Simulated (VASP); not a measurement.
Here is a VASP 6.6.1 calculation.

File INCAR:

```
SYSTEM = Ge
ALGO = Normal
EDIFF = 1E-8
ENCUT = 520
GGA = PE
ISIF = 2
ISMEAR = -1
LASPH = .TRUE.
LCHARG = .FALSE.
LEFG = .TRUE.
LREAL = .FALSE.
LWAVE = .FALSE.
NBANDS = 13
NELM = 60
PREC = Accurate
SIGMA = 0.05
```

The input KPOINTS:

```
k-points
0
G
  13 13 13
  0 0 0
```

File POSCAR:

```
Ge
1.0
    2.6938715413      0.0000000000      0.0000000000
    0.0000000000      2.6938715413      0.0000000000
    0.0000000000      0.0000000000      2.6938715413
Ge
1
Direct
    0.0000000000      0.0000000000      0.0000000000
```

Potentials or basis: VASP PAW PBE potentials, release 64 (Ge_d).

Run with:

```sh
$ cat potpaw_PBE.64/Ge_d/POTCAR > POTCAR
$ mpirun -np 1 vasp_std > vasp.out
```

Task: Predict the pressure.

Result: 1.5 GPa.

Task: Estimate the band gap on the k mesh.

Result: Zero (band 7 reaches 12.80 eV, above the bottom of band 8 at 3.82 eV).

Caveat: without QUAD_EFG the Cq values of the log hold for a quadrupole moment of 1 mb, not for the nuclei.

Cost: the VASP run behind this needed 25 s on one MPI rank of Intel Xeon 8259CL. The host was shared, so the time is rough.
